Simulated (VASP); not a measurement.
Input of a VASP 6.6.1 run:

File INCAR:

```
SYSTEM = B
PREC     = Accurate       ! precision mode
ENCUT    = 500            ! plane-wave cutoff, eV
EDIFF    = 1E-6           ! SCF threshold, eV
ISMEAR   = 0              ! smearing method
SIGMA    = 0.1            ! smearing width, eV
LREAL    = .False.        ! projectors in reciprocal space
LASPH    = .True.         ! aspherical terms in the spheres
NELM     = 120            ! most SCF steps
ALGO     = Normal         ! electronic algorithm
ISIF     = 2              ! what is computed and relaxed
LWAVE    = .False.        ! write WAVECAR
LCHARG   = .True.         ! write CHGCAR
GGA      = PS             ! functional
LELF     = .True.         ! ELF
LVHAR    = .True.       
NBANDS   = 14             ! bands
GGA_COMPAT= .False.
```

The input KPOINTS:

```
Automatic mesh
0
Gamma
  6 6 6
  0 0 0
```

POSCAR

```
B
1.0
    3.2266584734     -1.4432960500      0.0000000000
    3.2266584734      1.4432960500      0.0000000000
   -0.3893864638      0.0000000000      3.1384287635
B
4
Direct
    0.1261854863      0.1261854863      0.1220053025
    0.8738145137      0.8738145137      0.8779946975
    0.2392757259      0.2392757259      0.6442717613
    0.7607242741      0.7607242741      0.3557282387
```

Potentials or basis: VASP PAW PBE potentials, release 64 (B).

The run is started by

```console
$ cat potpaw_PBE.64/B/POTCAR > POTCAR
$ mpirun -np 1 vasp_std > vasp.out
```

Q: Predict the largest force.

A: 0.034 eV/Å.

Q: What does it give for the band gap on the k mesh?

A: Zero (bands 6 and 7 overlap by 3.51 eV).

Q: What does it give for the pressure?

A: 0.2 GPa.

Forces on the atoms (eV/Å):
```
B    0.031  0.000 -0.013
B   -0.031  0.000  0.013
B   -0.010  0.000  0.007
B    0.010  0.000 -0.007
```

Caveat: the k points lie up to 0.40 Å⁻¹ apart, too coarse for converged energies and pressures of a metal; the PAW data sets were made with another functional, which shifts forces and pressure a little.

Timing: the PBEsol single point behind this (4 atoms in its input) took 24 s on one MPI rank of Intel Xeon 8259CL. The host was shared, so the time is rough.
